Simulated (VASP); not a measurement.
# BAs (R3m) in VASP: notebook

The runs below take BAs through single point, with r2SCAN.

Program: VASP 6.6.1. These are calculated values, not measurements. Logs are shortened: lines on timing, memory, paths and dates and some standing lists are left out, and cuts for length are marked.

**1. The cell of the first run**

The structure is trigonal, space group R3m (No. 160). The conventional cell has a = 3.378 Å, b = 3.378 Å, c = 8.274 Å, α = 90.00°, β = 90.00°, γ = 120.00°. B (site symmetry 3m) has 4 As at 2.00 to 2.29 Å within 2.7 Å. As (site symmetry 3m) has 4 B at 2.00 to 2.29 Å within 2.7 Å.

**2. Single point, r2SCAN (all B atoms moved +0.225 Å, as atom 1 along Cartesian [1 1 1])**

POSCAR reads:

```
BAs
1.0
    0.0000000000      2.3885000000      2.3885000000
    2.3885000000      0.0000000000      2.3885000000
    2.3885000000      2.3885000000      0.0000000000
B As
1 1
Direct
    0.0271935965      0.0271935965      0.0271935965
    0.7500000000      0.7500000000      0.7500000000
```

INCAR.step1 reads:

```
PREC     = Accurate       # precision mode
ENCUT    = 550            # plane-wave cutoff, eV
ISMEAR   = 0              # smearing method
SIGMA    = 0.05           # smearing width, eV
LREAL    = False          # projectors in reciprocal space
LASPH    = True           # aspherical terms in the spheres
NELM     = 120            # most SCF steps
NBANDS   = 11             # bands
GGA      = PE             # functional
ALGO     = Normal         # electronic algorithm
EDIFF    = 1E-5           # SCF threshold, eV
LWAVE    = True           # write WAVECAR
LCHARG   = False          # write CHGCAR
GGA_COMPAT= False
```

INCAR.step2 reads:

```
PREC     = Accurate       # precision mode
ENCUT    = 550            # plane-wave cutoff, eV
EDIFF    = 1E-6           # SCF threshold, eV
ISMEAR   = 0              # smearing method
SIGMA    = 0.05           # smearing width, eV
LREAL    = False          # projectors in reciprocal space
LASPH    = True           # aspherical terms in the spheres
NELM     = 120            # most SCF steps
ALGO     = Normal         # electronic algorithm
ISIF     = 2              # what is computed and relaxed
LWAVE    = False          # write WAVECAR
LCHARG   = True           # write CHGCAR
METAGGA  = R2SCAN         # meta-GGA
LMIXTAU  = True         
LELF     = True           # ELF
LVHAR    = True         
NBANDS   = 11             # bands
ISTART   = 1            
GGA_COMPAT= False
```

KPOINTS reads:

```
Automatic mesh
0
Gamma
  10 10 10
```

Potentials or basis: VASP PAW PBE potentials, release 64 (B, As).

Command:

```console
> cat potpaw_PBE.64/B/POTCAR potpaw_PBE.64/As/POTCAR > POTCAR
> cp INCAR.step1 INCAR
> mpirun -np 1 vasp_std > vasp.out
> cp INCAR.step2 INCAR
> mpirun -np 1 vasp_std > vasp.out
```

OUTCAR:

```text
PREC = Accurate
   ENCUT = 550
   EDIFF = 1E-6
   ISMEAR = 0
   LREAL = False
   LASPH = True
   NELM = 120
   ISIF = 2
   METAGGA = R2SCAN
   ISTART = 1

 ion  position               nearest neighbor table
   1  0.027  0.027  0.027-   2 2.00   2 2.00   2 2.00   2 2.29
   2  0.750  0.750  0.750-   1 2.00   1 2.00   1 2.00   1 2.29

  LATTYP: Found a face centered cubic cell.
 ALAT       =     4.7770000000

  Lattice vectors:

 A1 = (   0.0000000000,   2.3885000000,   2.3885000000)
 A2 = (   2.3885000000,   0.0000000000,   2.3885000000)
 A3 = (   2.3885000000,   2.3885000000,   0.0000000000)

Analysis of symmetry for initial positions (statically):
=====================================================================
 Subroutine PRICEL returns:
 Original cell was already a primitive cell.

 Routine SETGRP: Setting up the symmetry group for a
 face centered cubic supercell.

 Subroutine GETGRP returns: Found  6 space group operations
 (whereof  6 operations were pure point group operations)
 out of a pool of 48 trial point group operations.

The static configuration has the point symmetry C_3v.

Analysis of symmetry for dynamics (positions and initial velocities):
=====================================================================
 Subroutine PRICEL returns:
 Original cell was already a primitive cell.

 Routine SETGRP: Setting up the symmetry group for a
 face centered cubic supercell.

 Subroutine GETGRP returns: Found  6 space group operations
 (whereof  6 operations were pure point group operations)
 out of a pool of 48 trial point group operations.

The dynamic configuration has the point symmetry C_3v.

 Subroutine INISYM returns: Found  6 space group operations
 (whereof  6 operations are pure point group operations),
 and found     1 'primitive' translations

----------------------------------------------------------------------------------------

                                     Primitive cell

  volume of cell :      27.2525

  direct lattice vectors                    reciprocal lattice vectors
     0.000000000  2.388500000  2.388500000    -0.209336404  0.209336404  0.209336404
     2.388500000  0.000000000  2.388500000     0.209336404 -0.209336404  0.209336404
     2.388500000  2.388500000  0.000000000     0.209336404  0.209336404 -0.209336404

  length of vectors
     3.377849094  3.377849094  3.377849094     0.362581287  0.362581287  0.362581287

  position of ions in fractional coordinates (direct lattice)
     0.027193596  0.027193596  0.027193596
[... 81 lines left out ...]
   NSW    =      0    number of steps for IOM
   IBRION =     -1    ionic relax: 0-MD 1-quasi-New 2-CG
   NFREE  =      0    steps in history (QN), initial steepest desc. (CG)
   ISIF   =      2    stress and relaxation
   ISYM   =      2    0-nonsym 1-usesym 2-fastsym
   POTIM  = 0.5000    time-step for ionic-motion
   TEBEG  =    0.0;   TEEND  =   0.0 temperature during run
   PSTRESS=    0.0 pullay stress
   NELECT =       8.0000    total number of electrons
   NUPDOWN=      -1.0000    fix difference up-down
   EMIN   =  10.00;   EMAX   =-10.00  energy-range for DOS
   EFERMI =   0.00;   METHOD = LEGACY
   ISMEAR =     0;   SIGMA  =   0.05  broadening in eV -4-tet -1-fermi 0-gaus
   EFERMI_NEDOS =   21; number of points for ismear=-14 and -15
   IALGO  =     38    algorithm
   IMIX   =      4    mixing-type and parameters
     AMIX     =   0.40;   BMIX     =  1.00
     AMIX_MAG =   1.60;   BMIX_MAG =  1.00
  volume/ion in A,a.u.               =      13.63        91.95
  Fermi-wavevector in a.u.,A,eV,Ry     =   1.088018  2.056057 16.106360  1.183784
  Thomas-Fermi vector in A             =   2.224191
   LORBIT       =      0    0 simple, 1 ext, 2 COOP (PROOUT), +10 PAW based schemes
   METAGGA = R2SCAN    functional components
   LHFCALC =     F    Hartree Fock is set to
   AEXX    =    0.0000 exact exchange contribution
   IVDW    =     0    specifies the selected vdW correction
   LEPSILON=     F    determine dielectric tensor
   LRPA    =     F    only Hartree local field effects (RPA)
 non-spin polarized calculation
 Gauss-broadening in eV      SIGMA  =   0.05
  energy-cutoff  :      550.00
  volume of cell :       27.25
 maximum number of plane-waves:       821
 NGX is ok and might be reduce to    28
   NGX = 13   NGY = 13   NGZ = 13

 number of electron       8.0000000 magnetization

 Free energy of the ion-electron system (eV)
  ---------------------------------------------------
  ext. energy  EPLUGINS =         0.00000000
  ---------------------------------------------------
  free energy    TOTEN  =       -21.92462725 eV

  energy without entropy =      -21.92442786  energy(sigma->0) =      -21.92452755

 E-fermi :   7.1861     XC(G=0): -11.1411

 val. band max:        7.1362291311   @ k =   0.1000   0.0000   0.0000
 cond. band min:       7.2107122381   @ k =   0.4000   0.4000   0.0000
 fundamental gap:      0.0744831070
 Fermi energy:         7.1860553811

 k-point     1 :       0.0000    0.0000    0.0000
  band No.  band energies     occupation
      1     -10.1792      2.00000
      2       5.1447      2.00000
      3       5.1447      2.00000
      4       7.9408      0.00000
      5       8.2151      0.00000
      6      10.0641      0.00000
      7      10.0641      0.00000
      8      11.1079      0.00000
      9      16.2272      0.00000
     10      19.4614      0.00000
     11      19.4614      0.00000
[... 309 lines left out ...]
 k-point    24 :       0.5000    0.4000    0.5000
  band No.  band energies     occupation
      1      -7.3821      2.00000
      2      -2.1587      2.00000
      3       2.8955      2.00000
      4       3.4602      2.00000
      5       9.1840      0.00000
      6      10.7126      0.00000
      7      11.3155      0.00000
      8      15.3427      0.00000
      9      19.3669      0.00000
     10      20.7619      0.00000
     11      22.0978      0.00000

 [... further k-points ...]
[... 5 lines left out ...]
  --------------------------------------------------------------------------------------
  -------------------------------------------------------------------------------------
  Total        0.5531448      0.5531448      0.5531448     -0.4800248     -0.4800248     -0.4800248
  in kB       32.5194888     32.5194888     32.5194888    -28.2207488    -28.2207488    -28.2207488
  external PRESSURE =      32.5194888 kB  Pullay stress =       0.0000000 kB

 VOLUME and BASIS-vectors are now :
 -----------------------------------------------------------------------------
  energy-cutoff  :      550.00
  volume of cell :       27.25
      direct lattice vectors                 reciprocal lattice vectors
     0.000000000  2.388500000  2.388500000    -0.209336404  0.209336404  0.209336404
     2.388500000  0.000000000  2.388500000     0.209336404 -0.209336404  0.209336404
     2.388500000  2.388500000  0.000000000     0.209336404  0.209336404 -0.209336404

 POSITION                                       TOTAL-FORCE (eV/Angst)
 -----------------------------------------------------------------------------------
      0.12990      0.12990      0.12990        -1.438428     -1.438428     -1.438428
      3.58275      3.58275      3.58275         1.438428      1.438428      1.438428
 -----------------------------------------------------------------------------------
    total drift:                                0.000039      0.000039      0.000039

  FREE ENERGIE OF THE ION-ELECTRON SYSTEM (eV)
  ---------------------------------------------------
  free  energy   TOTEN  =       -21.9246272491 eV

  energy  without entropy=      -21.9244278559  energy(sigma->0) =      -21.92452755
```

Wall time 1.7 min (1 thread of Intel Xeon Platinum 8375C at 2.90GHz (Ice Lake), shared host); peak memory 0.19 GiB.

Results:

* Free energy: -21.9246 eV
* Pressure: 3.3 GPa
* Largest force: 2.491 eV/Å
* Band gap on the k mesh: zero (band 4 reaches 7.94 eV, above the bottom of band 5 at 7.21 eV)

Forces in eV/Å, atoms in the order of the input:
```
B   -1.438 -1.438 -1.438
As   1.438  1.438  1.438
```

Levels at points of the mesh, in eV from the Fermi level:
```
           k point  band 1  band 2  band 3  band 4  band 5  band 6  band 7  band 8  band 9
(0.00, 0.00, 0.00)  -17.37   -2.04   -2.04    0.75    1.03    2.88    2.88    3.92    9.04
(0.50, 0.00, 0.00)  -14.27  -10.71   -3.95   -1.97    1.64    2.84    5.43    8.41   12.02
(0.50, 0.50, 0.50)  -14.65   -9.58   -3.37   -3.37    1.51    3.44    3.44    7.94   12.60
(0.50, 0.50, 0.00)  -12.99  -10.26   -5.81   -5.05    0.09    0.62   10.95   11.34   12.37
```

Caveat: the cell differs from its parent crystal (all B atoms moved +0.225 Å, as atom 1 along Cartesian [1 1 1]); the PAW data sets were made with another functional, which shifts forces and pressure a little.

**3. Single point, r2SCAN (all B atoms moved +0.300 Å, as atom 1 along Cartesian [1 1 1])**

POSCAR, as its differences from that of step 2:

```diff
@@ -8,3 +8,3 @@
 Direct
-    0.0271935965      0.0271935965      0.0271935965
+    0.0362581287      0.0362581287      0.0362581287
     0.7500000000      0.7500000000      0.7500000000
```

INCAR.step1 reads:

```
ALGO = Normal
EDIFF = 1E-5
ENCUT = 550
GGA = PE
GGA_COMPAT = False
ISMEAR = 0
LASPH = True
LCHARG = False
LREAL = False
LWAVE = True
NBANDS = 11
NELM = 120
PREC = Accurate
SIGMA = 0.05
```

INCAR.step2 reads:

```
ALGO = Normal
EDIFF = 1E-6
ENCUT = 550
GGA_COMPAT = False
ISIF = 2
ISMEAR = 0
ISTART = 1
LASPH = True
LCHARG = False
LMIXTAU = True
LREAL = False
LWAVE = False
METAGGA = R2SCAN
NBANDS = 11
NELM = 120
PREC = Accurate
SIGMA = 0.05
```

KPOINTS reads:

```
k-points
0
Gamma
  10 10 10
```

Potentials or basis: VASP PAW PBE potentials, release 64 (B, As).

Command:

```console
> cat potpaw_PBE.64/B/POTCAR potpaw_PBE.64/As/POTCAR > POTCAR
> cp INCAR.step1 INCAR
> mpirun -np 1 vasp_std > vasp.out
> cp INCAR.step2 INCAR
> mpirun -np 1 vasp_std > vasp.out
```

It took 1.7 min on 1 thread of Intel Xeon Platinum 8375C at 2.90GHz (Ice Lake), shared host; peak memory 0.19 GiB.

It converged, with:

- Free energy: -21.7323 eV
- Pressure: 4.5 GPa
- Largest force: 2.638 eV/Å
- Band gap on the k mesh: zero (band 4 reaches 7.73 eV, above the bottom of band 5 at 7.12 eV)

Forces in eV/Å, atoms in the order of the input:
```
B   -1.523 -1.523 -1.523
As   1.523  1.523  1.523
```

Stress tensor (GPa, compression positive):
```
 4.52 -3.13 -3.13
-3.13  4.52 -3.13
-3.13 -3.13  4.52
```

Levels at points of the mesh, in eV from the Fermi level:
| k point | band 1 | band 2 | band 3 | band 4 | band 5 | band 6 | band 7 | band 8 | band 9 |
| --- | --- | --- | --- | --- | --- | --- | --- | --- | --- |
| (0.00, 0.00, 0.00) | -17.44 | -2.33 | -2.33 | 0.50 | 1.48 | 2.97 | 2.97 | 3.82 | 8.83 |
| (0.50, 0.00, 0.00) | -14.34 | -10.86 | -4.23 | -1.65 | 1.35 | 2.62 | 5.83 | 8.30 | 11.77 |
| (0.50, 0.50, 0.50) | -14.80 | -9.43 | -3.52 | -3.52 | 1.39 | 3.26 | 3.26 | 7.71 | 12.35 |
| (0.50, 0.50, 0.00) | -13.11 | -10.34 | -5.97 | -4.94 | -0.08 | 0.48 | 11.01 | 11.38 | 12.15 |

Caveat: the cell differs from its parent crystal (all B atoms moved +0.300 Å, as atom 1 along Cartesian [1 1 1]); the PAW data sets were made with another functional, which shifts forces and pressure a little.

**4. Single point, r2SCAN (all B atoms moved +0.263 Å, as atom 1 along Cartesian [1 1 1])**

POSCAR, as its differences from that of step 3:

```diff
@@ -8,3 +8,3 @@
 Direct
-    0.0362581287      0.0362581287      0.0362581287
+    0.0317258626      0.0317258626      0.0317258626
     0.7500000000      0.7500000000      0.7500000000
```

INCAR.step1 reads:

```
SYSTEM = BAs
PREC = Accurate
ENCUT = 550
ISMEAR = 0
SIGMA = 0.05
LREAL = .FALSE.
LASPH = .TRUE.
NELM = 120
NBANDS = 11
GGA = PE
ALGO = Normal
EDIFF = 1E-5
LWAVE = .TRUE.
LCHARG = .FALSE.
GGA_COMPAT = .FALSE.
```

INCAR.step2 reads:

```
SYSTEM = BAs
PREC = Accurate
ENCUT = 550
EDIFF = 1E-6
ISMEAR = 0
SIGMA = 0.05
LREAL = .FALSE.
LASPH = .TRUE.
NELM = 120
ALGO = Normal
ISIF = 2
LWAVE = .FALSE.
LCHARG = .FALSE.
METAGGA = R2SCAN
LMIXTAU = .TRUE.
NBANDS = 11
ISTART = 1
GGA_COMPAT = .FALSE.
```

KPOINTS reads:

```
regular mesh
0
G
  10 10 10
  0 0 0
```

Potentials or basis: VASP PAW PBE potentials, release 64 (B, As).

Command:

```console
> cat potpaw_PBE.64/B/POTCAR potpaw_PBE.64/As/POTCAR > POTCAR
> cp INCAR.step1 INCAR
> mpirun -np 1 vasp_std > vasp.out
> cp INCAR.step2 INCAR
> mpirun -np 1 vasp_std > vasp.out
```

OUTCAR:

```text
SYSTEM = BAs
   PREC = Accurate
   ENCUT = 550
   EDIFF = 1E-6
   ISMEAR = 0
   LREAL = .FALSE.
   LASPH = .TRUE.
   NELM = 120
   ISIF = 2
   METAGGA = R2SCAN
   ISTART = 1

 ion  position               nearest neighbor table
   1  0.032  0.032  0.032-   2 2.00   2 2.00   2 2.00   2 2.33
   2  0.750  0.750  0.750-   1 2.00   1 2.00   1 2.00   1 2.33

  LATTYP: Found a face centered cubic cell.
 ALAT       =     4.7770000000

  Lattice vectors:

 A1 = (   0.0000000000,   2.3885000000,   2.3885000000)
 A2 = (   2.3885000000,   0.0000000000,   2.3885000000)
 A3 = (   2.3885000000,   2.3885000000,   0.0000000000)

Analysis of symmetry for initial positions (statically):
=====================================================================
 Subroutine PRICEL returns:
 Original cell was already a primitive cell.

 Routine SETGRP: Setting up the symmetry group for a
 face centered cubic supercell.

 Subroutine GETGRP returns: Found  6 space group operations
 (whereof  6 operations were pure point group operations)
 out of a pool of 48 trial point group operations.

The static configuration has the point symmetry C_3v.

Analysis of symmetry for dynamics (positions and initial velocities):
[... 167 lines left out ...]
 k-point     1 :       0.0000    0.0000    0.0000
  band No.  band energies     occupation
      1     -10.1953      2.00000
      2       5.0183      2.00000
      3       5.0183      2.00000
      4       7.8924      0.00000
      5       8.3979      0.00000
      6      10.1367      0.00000
      7      10.1367      0.00000
      8      11.0785      0.00000
      9      16.1518      0.00000
     10      19.4541      0.00000
     11      19.4541      0.00000
[... 309 lines left out ...]
 k-point    24 :       0.5000    0.4000    0.5000
  band No.  band energies     occupation
      1      -7.4345      2.00000
      2      -2.0608      2.00000
      3       2.8427      2.00000
      4       3.4079      2.00000
      5       9.1307      0.00000
      6      10.6606      0.00000
      7      11.2500      0.00000
      8      15.2510      0.00000
      9      19.3644      0.00000
     10      20.7914      0.00000
     11      22.1974      0.00000

 [... further k-points ...]
[... 5 lines left out ...]
  --------------------------------------------------------------------------------------
  -------------------------------------------------------------------------------------
  Total        0.6551061      0.6551061      0.6551061     -0.5167857     -0.5167857     -0.5167857
  in kB       38.5138104     38.5138104     38.5138104    -30.3819272    -30.3819272    -30.3819272
  external PRESSURE =      38.5138104 kB  Pullay stress =       0.0000000 kB

 VOLUME and BASIS-vectors are now :
 -----------------------------------------------------------------------------
  energy-cutoff  :      550.00
  volume of cell :       27.25
      direct lattice vectors                 reciprocal lattice vectors
     0.000000000  2.388500000  2.388500000    -0.209336404  0.209336404  0.209336404
     2.388500000  0.000000000  2.388500000     0.209336404 -0.209336404  0.209336404
     2.388500000  2.388500000  0.000000000     0.209336404  0.209336404 -0.209336404

 POSITION                                       TOTAL-FORCE (eV/Angst)
 -----------------------------------------------------------------------------------
      0.15155      0.15155      0.15155        -1.475305     -1.475305     -1.475305
      3.58275      3.58275      3.58275         1.475305      1.475305      1.475305
 -----------------------------------------------------------------------------------
    total drift:                                0.000053      0.000053      0.000053

  FREE ENERGIE OF THE ION-ELECTRON SYSTEM (eV)
  ---------------------------------------------------
  free  energy   TOTEN  =       -21.8294567099 eV

  energy  without entropy=      -21.8290101715  energy(sigma->0) =      -21.82923344
```

OUTCAR.step1:

```text
SYSTEM = BAs
   PREC = Accurate
   ENCUT = 550
   ISMEAR = 0
   LREAL = .FALSE.
   LASPH = .TRUE.
[... 558 lines left out ...]
      0.15155      0.15155      0.15155        -1.411165     -1.411165     -1.411165
      3.58275      3.58275      3.58275         1.411165      1.411165      1.411165
 -----------------------------------------------------------------------------------
    total drift:                                0.000086      0.000086      0.000086

  FREE ENERGIE OF THE ION-ELECTRON SYSTEM (eV)
  ---------------------------------------------------
  free  energy   TOTEN  =       -10.9938563674 eV

  energy  without entropy=      -10.9936431686  energy(sigma->0) =      -10.99374977
```

Wall time 1.7 min (1 thread of Intel Xeon Platinum 8375C at 2.90GHz (Ice Lake), shared host); peak memory 0.19 GiB.

Results:

| Item | Value |
| --- | --- |
| Free energy | -21.8295 eV |
| Pressure | 3.9 GPa |
| Largest force | 2.555 eV/Å |
| Band gap on the k mesh | zero (band 4 reaches 7.89 eV, above the bottom of band 5 at 7.16 eV) |

Forces on the atoms (eV/Å):
```
B   -1.475 -1.475 -1.475
As   1.475  1.475  1.475
```

Stress tensor (GPa, compression positive):
```
 3.85 -3.04 -3.04
-3.04  3.85 -3.04
-3.04 -3.04  3.85
```

Caveat: the cell differs from its parent crystal (all B atoms moved +0.263 Å, as atom 1 along Cartesian [1 1 1]); the PAW data sets were made with another functional, which shifts forces and pressure a little.
